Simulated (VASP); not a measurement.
A run of VASP 6.6.1 is set up as follows.

INCAR

```
PREC     = Accurate       # precision mode
ENCUT    = 520            # plane-wave cutoff, eV
EDIFF    = 1E-6           # SCF threshold, eV
ISMEAR   = 0              # smearing method
SIGMA    = 0.02           # smearing width, eV
LREAL    = False          # projectors in reciprocal space
LASPH    = True           # aspherical terms in the spheres
NELM     = 60             # most SCF steps
ALGO     = Normal         # electronic algorithm
ISIF     = 2              # what is computed and relaxed
LWAVE    = False          # write WAVECAR
LCHARG   = False          # write CHGCAR
GGA      = PE             # functional
NBANDS   = 26             # bands
```

KPOINTS

```
regular mesh
0
Gamma
  12 12 4
```

POSCAR

```
Al2InSb3
1.0
    4.5384471565      0.0000000000      0.0000000000
   -2.2692235783      3.9304105313      0.0000000000
    0.0000000000      0.0000000000     11.1332826010
Al In Sb
2 1 3
Direct
    0.3333333333      0.6666666667      0.4112925091
    0.6666666667      0.3333333333      0.0884118102
    0.0000000000      0.0000000000      0.7511985835
    0.0000000000      0.0000000000      0.0109870515
    0.3333333333      0.6666666667      0.6547113556
    0.6666666667      0.3333333333      0.3333986902
```

Potentials or basis: VASP PAW PBE potentials, release 64 (Al, In_d, Sb).

Run with:

```sh
$ cat potpaw_PBE.64/Al/POTCAR potpaw_PBE.64/In_d/POTCAR potpaw_PBE.64/Sb/POTCAR > POTCAR
$ mpirun -np 1 vasp_std > vasp.out
```

(1) Estimate the largest force.

(2) Predict the pressure.

(3) Predict the band gap on the k mesh.

## Answers

(1) 0.017 eV/Å.

(2) -1.1 GPa.

(3) 0.27 eV.

Caveat: semilocal functionals underestimate gaps, and a narrow one can read as zero; spin-orbit coupling is left out, which moves the levels of the heavy elements.

Time and hardware: the PBE single point behind this (6 atoms in its input) took 12 min of wall time on one MPI rank of Intel Xeon 8259CL. The host was shared with other jobs, which can slow a run.
